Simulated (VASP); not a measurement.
# PtC (P6_3mc) in VASP: further runs

The runs below take PtC through single point, relaxation of cell and atoms, with PBE.

All numbers are computed with VASP 6.6.1; they aren't measurements. Logs are shortened: lines on timing, memory, paths and dates and some standing lists are left out, and cuts for length are marked.

### Step 1. The cell of the first run

It takes space group P6_3mc (No. 186, hexagonal). The conventional cell has a = 3.222 Å, b = 3.222 Å, c = 5.844 Å, α = 90.00°, β = 90.00°, γ = 120.00°. Within 2.7 Å of Pt (site symmetry 3m) lie 4 C at 2.03 to 2.12 Å. Within 2.7 Å of C (site symmetry 3m) lie 4 Pt at 2.03 to 2.12 Å.

### Step 2. Single point, PBE

Input file INCAR:

```
ALGO     = Normal         # electronic algorithm
EDIFF    = 1E-6           # SCF threshold, eV
ENCUT    = 600            # plane-wave cutoff, eV
GGA      = PE             # functional
GGA_COMPAT= False        
ISIF     = 2              # what is computed and relaxed
ISMEAR   = 0              # smearing method
LASPH    = True           # aspherical terms in the spheres
LCHARG   = True           # write CHGCAR
LELF     = True           # ELF
LREAL    = False          # projectors in reciprocal space
LVHAR    = True         
LWAVE    = False          # write WAVECAR
NBANDS   = 22             # bands
NELM     = 120            # most SCF steps
PREC     = Accurate       # precision mode
SIGMA    = 0.1            # smearing width, eV
```

Input file KPOINTS:

```
k-points
0
Gamma
  6 6 4
```

Input file POSCAR:

```
PtC
1.0
    3.2222591691     -0.0000000001      0.0000000000
   -1.6111295845      2.7905582980      0.0000000000
    0.0000000000      0.0000000000      5.8444121468
Pt C
2 2
Direct
    0.3333333333      0.6666666667      0.0100946311
    0.6666666667      0.3333333333      0.5100946311
    0.3333333333      0.6666666667      0.3720053689
    0.6666666667      0.3333333333      0.8720053689
```

Potentials or basis: VASP PAW PBE potentials, release 64 (Pt, C).

Launch:

```console
> cat potpaw_PBE.64/Pt/POTCAR potpaw_PBE.64/C/POTCAR > POTCAR
> mpirun -np 1 vasp_std > vasp.out
```

OUTCAR:

```text
EDIFF = 1E-6
   ENCUT = 600
   GGA = PE
   ISIF = 2
   ISMEAR = 0
   LASPH = True
   LREAL = False
   NELM = 120
   PREC = Accurate

 ion  position               nearest neighbor table
   1  0.333  0.667  0.010-   4 2.03   4 2.03   4 2.03   3 2.12   2 3.46   2 3.46   2 3.46   2 3.46
                             2 3.46   2 3.46
   2  0.667  0.333  0.510-   3 2.03   3 2.03   3 2.03   4 2.12   1 3.46   1 3.46   1 3.46   1 3.46
                             1 3.46   1 3.46
   3  0.333  0.667  0.372-   2 2.03   2 2.03   2 2.03   1 2.12
   4  0.667  0.333  0.872-   1 2.03   1 2.03   1 2.03   2 2.12

  LATTYP: Found a hexagonal cell.
 ALAT       =     3.2222591691
 C/A-ratio  =     1.8137622829

  Lattice vectors:

 A1 = (   3.2222591691,  -0.0000000001,   0.0000000000)
 A2 = (  -1.6111295845,   2.7905582980,   0.0000000000)
 A3 = (   0.0000000000,   0.0000000000,   5.8444121468)

Analysis of symmetry for initial positions (statically):
=====================================================================
 Subroutine PRICEL returns:
 Original cell was already a primitive cell.

 Routine SETGRP: Setting up the symmetry group for a
 hexagonal supercell.

 Subroutine GETGRP returns: Found 12 space group operations
 (whereof  6 operations were pure point group operations)
 out of a pool of 24 trial point group operations.

The static configuration has the point symmetry C_3v.
 The point group associated with its full space group is C_6v.

Analysis of symmetry for dynamics (positions and initial velocities):
=====================================================================
 Subroutine PRICEL returns:
 Original cell was already a primitive cell.

 Routine SETGRP: Setting up the symmetry group for a
 hexagonal supercell.

 Subroutine GETGRP returns: Found 12 space group operations
 (whereof  6 operations were pure point group operations)
 out of a pool of 24 trial point group operations.

The dynamic configuration has the point symmetry C_3v.
 The point group associated with its full space group is C_6v.

 Subroutine INISYM returns: Found 12 space group operations
 (whereof  6 operations are pure point group operations),
 and found     1 'primitive' translations

----------------------------------------------------------------------------------------

                                     Primitive cell

  volume of cell :      52.5524

  direct lattice vectors                    reciprocal lattice vectors
     3.222259169 -0.000000000  0.000000000     0.310341269  0.179175615  0.000000000
    -1.611129584  2.790558298  0.000000000     0.000000000  0.358351231  0.000000000
     0.000000000  0.000000000  5.844412147     0.000000000  0.000000000  0.171103607

  length of vectors
     3.222259169  3.222259169  5.844412147     0.358351231  0.358351231  0.171103607

  position of ions in fractional coordinates (direct lattice)
     0.333333333  0.666666667  0.010094631
     0.666666667  0.333333333  0.510094631
     0.333333333  0.666666667  0.372005369
     0.666666667  0.333333333  0.872005369

  ion indices of the primitive-cell ions
   primitive index   ion index
                 1           1
                 2           2
                 3           3
                 4           4

----------------------------------------------------------------------------------------

 KPOINTS: k-points

Automatic generation of k-mesh.
 Grid dimensions read from file:
 generate k-points for:    6    6    4

 Generating k-lattice:

  Cartesian coordinates                     Fractional coordinates (reciprocal lattice)
     0.051723545  0.029862603  0.000000000     0.166666667  0.000000000  0.000000000
     0.000000000  0.059725205  0.000000000     0.000000000  0.166666667  0.000000000
     0.000000000  0.000000000  0.042775902     0.000000000  0.000000000  0.250000000

  Length of vectors
     0.059725205  0.059725205  0.042775902

  Shift w.r.t. Gamma in fractional coordinates (k-lattice)
     0.000000000  0.000000000  0.000000000

 Subroutine IBZKPT returns following result:
 ===========================================

 Found     21 irreducible k-points:

 Following reciprocal coordinates:
            Coordinates               Weight
  0.000000  0.000000  0.000000      1.000000
  0.166667 -0.000000  0.000000      6.000000
  0.333333 -0.000000  0.000000      6.000000
  0.500000 -0.000000  0.000000      3.000000
  0.166667  0.166667  0.000000      6.000000
  0.333333  0.166667  0.000000     12.000000
[... 13 lines left out ...]
  0.333333  0.166667  0.500000     12.000000
  0.333333  0.333333  0.500000      2.000000
   k-points           NKPTS =     21   k-points in BZ     NKDIM =     21   number of bands    NBANDS=     22
   number of dos      NEDOS =    301   number of ions     NIONS =      4
   total plane-waves  NPLWV =  37632
   dimension x,y,z NGX =    28 NGY =   28 NGZ =   48
   dimension x,y,z NGXF=    56 NGYF=   56 NGZF=   96
   ions per type =               2   2
   NGX,Y,Z   is equivalent  to a cutoff of  14.45, 14.45, 13.65 a.u.
   NGXF,Y,Z  is equivalent  to a cutoff of  28.89, 28.89, 27.31 a.u.
 SYSTEM =  unknown system
   PREC   = accura    normal or accurate (medium, high low for compatibility)
   ISTART =      0    job   : 0-new  1-cont  2-samecut
   ICHARG =      2    charge: 1-file 2-atom 10-const
   ISPIN  =      1    spin polarized calculation?
   LNONCOLLINEAR =      F non collinear calculations
   LSORBIT =      F    spin-orbit coupling
   LASPH  =      T    aspherical Exc in radial PAW
   ENCUT  =  600.0 eV  44.10 Ry    6.64 a.u.   6.44  6.44 11.67*2*pi/ulx,y,z
   NELM   =    120;   NELMIN=  2; NELMDL= -5     # of ELM steps
   EDIFF  = 0.1E-05   stopping-criterion for ELM
   LREAL  =      F    real-space projection
   EDIFFG = 0.1E-04   stopping-criterion for IOM
   NSW    =      0    number of steps for IOM
   IBRION =     -1    ionic relax: 0-MD 1-quasi-New 2-CG
   NFREE  =      0    steps in history (QN), initial steepest desc. (CG)
   ISIF   =      2    stress and relaxation
   ISYM   =      2    0-nonsym 1-usesym 2-fastsym
   POTIM  = 0.5000    time-step for ionic-motion
   TEBEG  =    0.0;   TEEND  =   0.0 temperature during run
   PSTRESS=    0.0 pullay stress
   NELECT =      28.0000    total number of electrons
   NUPDOWN=      -1.0000    fix difference up-down
   EMIN   =  10.00;   EMAX   =-10.00  energy-range for DOS
   EFERMI =   0.00;   METHOD = LEGACY
   ISMEAR =     0;   SIGMA  =   0.10  broadening in eV -4-tet -1-fermi 0-gaus
   EFERMI_NEDOS =   21; number of points for ismear=-14 and -15
   IALGO  =     38    algorithm
   IMIX   =      4    mixing-type and parameters
     AMIX     =   0.40;   BMIX     =  1.00
     AMIX_MAG =   1.60;   BMIX_MAG =  1.00
  volume/ion in A,a.u.               =      13.14        88.66
  Fermi-wavevector in a.u.,A,eV,Ry     =   1.327181  2.508008 23.965417  1.761408
  Thomas-Fermi vector in A             =   2.456512
   LORBIT       =      0    0 simple, 1 ext, 2 COOP (PROOUT), +10 PAW based schemes
   GGA     = PE    functional components
   LHFCALC =     F    Hartree Fock is set to
   AEXX    =    0.0000 exact exchange contribution
   IVDW    =     0    specifies the selected vdW correction
   LEPSILON=     F    determine dielectric tensor
   LRPA    =     F    only Hartree local field effects (RPA)
 non-spin polarized calculation
 Gauss-broadening in eV      SIGMA  =   0.10
  energy-cutoff  :      600.00
  volume of cell :       52.55
 maximum number of plane-waves:      1772
 NGX is ok and might be reduce to    28

 number of electron      27.9999998 magnetization

 Free energy of the ion-electron system (eV)
  ---------------------------------------------------
  ext. energy  EPLUGINS =         0.00000000
  ---------------------------------------------------
  free energy    TOTEN  =       -26.94511521 eV

  energy without entropy =      -26.93767515  energy(sigma->0) =      -26.94139518

 E-fermi :   8.4669     XC(G=0): -11.9490

 val. band max:        8.4524294650   @ k =   0.5000  -0.0000   0.0000
 cond. band min:       8.6286860165   @ k =   0.1667   0.1667   0.0000
 fundamental gap:      0.1762565514
 Fermi energy:         8.4668585048

 k-point     1 :       0.0000    0.0000    0.0000
  band No.  band energies     occupation
      1      -5.7359      2.00000
      2      -4.2400      2.00000
      3       1.0990      2.00000
      4       1.5569      2.00000
      5       1.5569      2.00000
      6       1.6146      2.00000
[... 14 lines left out ...]
     21      17.3572      0.00000
     22      18.9173      0.00000

 k-point     2 :       0.1667   -0.0000    0.0000
  band No.  band energies     occupation
      1      -5.3361      2.00000
      2      -4.0005      2.00000
      3       1.1782      2.00000
      4       1.3637      2.00000
      5       1.7696      2.00000
      6       1.8146      2.00000
[... 14 lines left out ...]
     21      17.9488      0.00000
     22      19.0928      0.00000

 k-point     3 :       0.3333   -0.0000    0.0000
  band No.  band energies     occupation
      1      -4.4622      2.00000
      2      -3.6049      2.00000
      3       0.7829      2.00000
      4       1.3901      2.00000
      5       2.0204      2.00000
      6       2.3646      2.00000
[... 14 lines left out ...]
     21      17.7946      0.00000
     22      19.0374      0.00000
[... 401 lines left out ...]
 k-point    20 :       0.3333    0.1667    0.5000
  band No.  band energies     occupation
      1      -3.6888      2.00000
      2      -3.6888      2.00000
      3       1.0520      2.00000
      4       1.0520      2.00000
      5       2.2748      2.00000
      6       2.2748      2.00000
[... 14 lines left out ...]
     21      18.3923      0.00000
     22      18.3923      0.00000

 k-point    21 :       0.3333    0.3333    0.5000
  band No.  band energies     occupation
      1      -3.5261      2.00000
      2      -3.5261      2.00000
      3       1.6356      2.00000
      4       1.6356      2.00000
      5       1.7433      2.00000
      6       1.7433      2.00000
[... 14 lines left out ...]
     21      17.8843      0.00000
     22      17.8843      0.00000

------------------------ aborting loop because EDIFF is reached ----------------------------------------

  FORCE on cell =-STRESS in cart. coord.  units (eV):
  Direction    XX          YY          ZZ          XY          YZ          ZX
  --------------------------------------------------------------------------------------
  -------------------------------------------------------------------------------------
  Total        0.0911722      0.0911722      0.0926285     -0.0000000      0.0000000      0.0000000
  in kB        2.7795879      2.7795879      2.8239866     -0.0000000      0.0000000      0.0000000
  external PRESSURE =       2.7943875 kB  Pullay stress =       0.0000000 kB

 VOLUME and BASIS-vectors are now :
 -----------------------------------------------------------------------------
  energy-cutoff  :      600.00
  volume of cell :       52.55
      direct lattice vectors                 reciprocal lattice vectors
     3.222259169 -0.000000000  0.000000000     0.310341269  0.179175615  0.000000000
    -1.611129584  2.790558298  0.000000000     0.000000000  0.358351231  0.000000000
     0.000000000  0.000000000  5.844412147     0.000000000  0.000000000  0.171103607

 POSITION                                       TOTAL-FORCE (eV/Angst)
 -----------------------------------------------------------------------------------
     -0.00000      1.86037      0.05900        -0.000000      0.000000      0.026536
      1.61113      0.93019      2.98120        -0.000000     -0.000000      0.026536
     -0.00000      1.86037      2.17415         0.000000     -0.000000     -0.026536
      1.61113      0.93019      5.09636        -0.000000      0.000000     -0.026536
 -----------------------------------------------------------------------------------
    total drift:                               -0.000000      0.000000      0.000583

  FREE ENERGIE OF THE ION-ELECTRON SYSTEM (eV)
  ---------------------------------------------------
  free  energy   TOTEN  =       -26.9451152097 eV

  energy  without entropy=      -26.9376751516  energy(sigma->0) =      -26.94139518
```

Run time: 28 s. Hardware: 1 thread of Intel Xeon (Emerald Rapids), shared host; peak memory 0.19 GiB.

What came out:

| Item | Value |
| --- | --- |
| Free energy | -26.9451 eV |
| Pressure | 0.3 GPa |
| Largest force | 0.027 eV/Å |
| Band gap on the k mesh | zero (bands 14 and 15 overlap by 3.71 eV) |

Forces on the atoms (eV/Å):
```
Pt   0.000  0.000  0.027
Pt   0.000  0.000  0.027
C    0.000  0.000 -0.027
C    0.000  0.000 -0.027
```

Caveat: the k points lie up to 0.38 Å⁻¹ apart, too coarse for converged energies and pressures of a metal; spin-orbit coupling is left out, which moves the levels of the heavy elements.

### Step 3. Relaxation of cell and atoms, PBE

This run uses another cell than the first one, of 12.53 Å³/atom.

Input file INCAR:

```
SYSTEM = PtC
ALGO = Normal ; EDIFF = 1E-7
EDIFFG = -0.04 ; ENCUT = 600
GGA = PE ; GGA_COMPAT = .FALSE.
IBRION = 2 ; ISIF = 3
ISMEAR = 0 ; LASPH = .TRUE.
LCHARG = .FALSE. ; LREAL = .FALSE.
LWAVE = .FALSE. ; NELM = 120
NELMIN = 4 ; NSW = 90
PREC = Accurate ; SIGMA = 0.1
```

Input file KPOINTS:

```
k-points
0
G
  6 6 4
  0 0 0
```

Input file POSCAR:

```
PtC
1.0
    3.3058913490      0.0000000000      0.0000000000
   -1.6529456744      2.8629858903      0.0000000000
    0.0000000000      0.0000000000      5.2942709909
Pt C
2 2
Direct
    0.3333333333      0.6666666667      0.0000000000
    0.6666666667      0.3333333333      0.5000000000
    0.3333333333      0.6666666667      0.3821000000
    0.6666666667      0.3333333333      0.8821000000
```

Potentials or basis: VASP PAW PBE potentials, release 64 (Pt, C).

Launch:

```console
> cat potpaw_PBE.64/Pt/POTCAR potpaw_PBE.64/C/POTCAR > POTCAR
> mpirun -np 1 vasp_std > vasp.out
```

OUTCAR:

```text
SYSTEM = PtC
   EDIFF = 1E-7
   EDIFFG = -0.04
   ENCUT = 600
   GGA = PE
   IBRION = 2
   ISIF = 3
   ISMEAR = 0
   LASPH = .TRUE.
   LREAL = .FALSE.
   NELM = 120
   NELMIN = 4
   NSW = 90
   PREC = Accurate

 ion  position               nearest neighbor table
   1  0.333  0.667  0.000-   4 2.01   4 2.01   4 2.01   3 2.02   2 3.26   2 3.26   2 3.26   2 3.26
                             2 3.26   2 3.26
   2  0.667  0.333  0.500-   3 2.01   3 2.01   3 2.01   4 2.02   1 3.26   1 3.26   1 3.26   1 3.26
                             1 3.26   1 3.26
   3  0.333  0.667  0.382-   2 2.01   2 2.01   2 2.01   1 2.02
   4  0.667  0.333  0.882-   1 2.01   1 2.01   1 2.01   2 2.02

  LATTYP: Found a hexagonal cell.
 ALAT       =     3.3058913490
 C/A-ratio  =     1.6014655147

  Lattice vectors:

 A1 = (   3.3058913490,   0.0000000000,   0.0000000000)
 A2 = (  -1.6529456744,   2.8629858903,   0.0000000000)
[... 291 lines left out ...]

[... ionic steps 4 to 9 ...]

--------------------------------------- Ionic step       10  -------------------------------------------

 number of electron      28.0000000 magnetization

------------------------ aborting loop because EDIFF is reached ----------------------------------------
[... 71 lines left out ...]
--------------------------------------- Ionic step       12  -------------------------------------------

 number of electron      28.0000001 magnetization

 Free energy of the ion-electron system (eV)
  ---------------------------------------------------
  ext. energy  EPLUGINS =         0.00000000
  ---------------------------------------------------
  free energy    TOTEN  =       -26.94328554 eV

  energy without entropy =      -26.93572739  energy(sigma->0) =      -26.93950647

 E-fermi :   8.4524     XC(G=0): -11.9435

 val. band max:        8.4240461407   @ k =   0.5000  -0.0000   0.0000
 cond. band min:       8.6054002749   @ k =   0.1667   0.1667   0.0000
 fundamental gap:      0.1813541343
 Fermi energy:         8.4523611832

 k-point     1 :       0.0000    0.0000    0.0000
  band No.  band energies     occupation
      1      -5.7411      2.00000
      2      -4.2406      2.00000
      3       1.0935      2.00000
      4       1.5510      2.00000
      5       1.5510      2.00000
      6       1.6115      2.00000
[... 461 lines left out ...]
  FREE ENERGIE OF THE ION-ELECTRON SYSTEM (eV)
  ---------------------------------------------------
  free  energy   TOTEN  =       -26.9432855448 eV

  energy  without entropy=      -26.9357273944  energy(sigma->0) =      -26.93950647

 reached required accuracy - stopping structural energy minimisation
```

OSZICAR:

```text
N       E                     dE             d eps       ncg     rms          rms(c)
DAV:   1     0.167925224532E+03    0.16793E+03   -0.15820E+04   756   0.165E+03
DAV:   2    -0.216863637361E+02   -0.18961E+03   -0.18472E+03   916   0.318E+02
DAV:   3    -0.307293135482E+02   -0.90429E+01   -0.87614E+01   876   0.671E+01
[... 124 lines left out ...]
DAV:   1    -0.269431650609E+02   -0.29121E-03   -0.12185E-01   756   0.235E+00    0.134E-01
DAV:   2    -0.269433147272E+02   -0.14967E-03   -0.25504E-03   920   0.365E-01    0.599E-02
DAV:   3    -0.269432875881E+02    0.27139E-04   -0.76682E-05   918   0.645E-02    0.222E-02
DAV:   4    -0.269432855681E+02    0.20201E-05   -0.18698E-05   942   0.280E-02    0.541E-03
DAV:   5    -0.269432855448E+02    0.23259E-07   -0.94941E-07   774   0.801E-03
  12 F= -.26943286E+02 E0= -.26939506E+02  d E =-.171616E-02
```

Run time: 3 min. Hardware: 1 thread of Intel Xeon 8481C, shared host; peak memory 0.2 GiB.

Results:

| Quantity | Value |
| --- | --- |
| Free energy | -26.9433 eV |
| Relaxed volume | 13.15 Å³/atom |
| Relaxed cell | a = 3.225 Å, b = 3.225 Å, c = 5.839 Å, α = 90.00°, β = 90.00°, γ = 120.00° |
| Space group after relaxing (to 0.1 Å) | P6_3mc (No. 186) |
| Energy gained by relaxing | 91.9 meV/atom |
| Ionic steps | 12 |
| Pressure after relaxing | 0.0 GPa |
| Largest force after relaxing | 0.006 eV/Å |
| Band gap on the k mesh | zero (bands 14 and 15 overlap by 3.70 eV) |

Forces on the atoms (eV/Å):
```
Pt   0.000  0.000  0.006
Pt   0.000  0.000  0.006
C    0.000  0.000 -0.006
C    0.000  0.000 -0.006
```

Step by step:
| step | energy change (eV) | largest force (eV/Å) | pressure (GPa) | volume (Å³) |
| --- | --- | --- | --- | --- |
| 1 | 0.0000 | 0.3958 | 14.92 | 50.11 |
| 2 | 0.0785 | 0.1221 | -17.62 | 59.01 |
| 3 | -0.2012 | 0.3322 | -2.95 | 53.96 |
| 4 | -0.3177 | 0.2435 | -2.80 | 53.75 |
| 5 | -0.3455 | 0.2019 | -2.67 | 53.61 |
| 6 | -0.3546 | 0.1103 | -2.23 | 53.25 |
| 7 | -0.3575 | 0.1557 | -2.49 | 53.43 |
| 8 | -0.3582 | 0.1471 | -2.44 | 53.40 |
| 9 | -0.3557 | 0.1294 | 4.03 | 51.69 |
| 10 | -0.3657 | 0.1438 | 0.47 | 52.59 |
| 11 | -0.3670 | 0.0633 | -0.16 | 52.61 |
| 12 | -0.3674 | 0.0058 | 0.04 | 52.61 |

Final structure:
```yaml
crystal:
  lattice:
    - [3.22537, 0.00000, 0.00000]
    - [-1.61268, 2.79325, 0.00000]
    - [0.00000, 0.00000, 5.83910]
  atoms:
    - { symbol: Pt, position: [0.33333, 0.66667, 0.01012] }
    - { symbol: Pt, position: [0.66667, 0.33333, 0.51012] }
    - { symbol: C, position: [0.33333, 0.66667, 0.37198] }
    - { symbol: C, position: [0.66667, 0.33333, 0.87198] }
```

Levels at points of the mesh, in eV from the Fermi level:
| k point | band 11 | band 12 | band 13 | band 14 | band 15 | band 16 | band 17 | band 18 |
| --- | --- | --- | --- | --- | --- | --- | --- | --- |
| (0.00, 0.00, 0.00) | -3.28 | -3.28 | -2.63 | 2.64 | 2.64 | 2.65 | 4.35 | 4.74 |
| (0.50, 0.00, 0.00) | -2.88 | -2.57 | -2.35 | -1.71 | -1.05 | -0.03 | 1.82 | 2.87 |
| (0.00, 0.00, 0.50) | -3.63 | -3.63 | 0.63 | 0.63 | 3.57 | 3.57 | 3.57 | 3.57 |
| (0.50, 0.00, 0.50) | -3.00 | -3.00 | -2.21 | -2.21 | 0.56 | 0.56 | 1.54 | 1.54 |

Caveat: the k points lie up to 0.37 Å⁻¹ apart in the final cell, too coarse for converged energies and pressures of a metal; spin-orbit coupling is left out, which moves the levels of the heavy elements.

The gap in the log of VASP goes by the Fermi energy; the results here count the filled bands.